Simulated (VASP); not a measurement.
A run of VASP 6.6.1 is set up as follows.

Contents of INCAR:

```
PREC     = Accurate       # precision mode
ENCUT    = 520            # plane-wave cutoff, eV
EDIFF    = 1E-6           # SCF threshold, eV
ISMEAR   = -1             # smearing method
SIGMA    = 0.1            # smearing width, eV
LREAL    = F              # projectors in reciprocal space
LASPH    = T              # aspherical terms in the spheres
NELM     = 100            # most SCF steps
ALGO     = Normal         # electronic algorithm
ISIF     = 2              # what is computed and relaxed
LWAVE    = F              # write WAVECAR
LCHARG   = F              # write CHGCAR
ISYM     = 0            
NBANDS   = 17             # bands
```

KPOINTS

```
regular mesh
0
Gamma
  12 7 10
```

File POSCAR:

```
Ni
1.0
    0.0000000000     -1.7724000000     -1.7724000000
   -3.5448000000     -1.7724000000     -1.7724000000
    0.0000000000      1.7724000000     -1.7724000000
Ni
2
Direct
    0.0000000000      0.0000000000      0.0000000000
    0.0000000000      0.5000000000      0.5000000000
```

Potentials or basis: VASP PAW LDA potentials, release 64 (Ni).

The run is started by

```bash
$ cat potpaw_LDA.64/Ni/POTCAR > POTCAR
$ mpirun -np 1 vasp_std > vasp.out
```

(1) Estimate the pressure.

(2) Predict the band gap on the k mesh.

Answers

(1) -20.8 GPa.

(2) zero (bands 10 and 11 overlap by 0.61 eV).

Caveat: the cell stands under tension; the run has no spin polarisation.

Run time: the LDA single point behind this (2 atoms in its input) needed 2.2 min on one MPI rank of Intel Xeon Platinum 8488C (Sapphire Rapids). The host was shared with other jobs.
